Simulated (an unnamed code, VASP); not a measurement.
**One calculation of Bi, two programs**

```
CELL_PARAMETERS angstrom
1.75817 1.01508 8.88034
-1.75817 1.01508 8.88034
0.00000 -2.03016 8.88034
ATOMIC_POSITIONS crystal
Bi 0.00000 0.00000 0.00000
Bi 0.22092 0.22092 0.22092
Bi 0.77908 0.77908 0.77908
```

Alike in both runs: functional PBE; k mesh 15 × 15 × 15; occupations gaussian, width 0.1 eV; no spin polarisation.

The unnamed code relaxed the structure, and its values are those at the end. VASP's run is a single point on that final structure, the one shown.

```csv
,VASP,unnamed code
version,VASP 6.6.1,unnamed code
potentials or method,"VASP PAW PBE potentials, release 64 (Bi_d)","scalar-relativistic, plane waves, PAW"
plane-wave cutoff (eV),520,420
valence electrons in the cell,45,45
```

|  | VASP | unnamed code | unnamed code less VASP |
| --- | --- | --- | --- |
| gap on the k mesh at the Fermi level (eV) | none | none | - |
| pressure (GPa) | -0.1 | 0.0 | +0.07 |

A gap of «none» marks a metal or a gap that the smearing closes.

Spin-orbit coupling is off throughout.
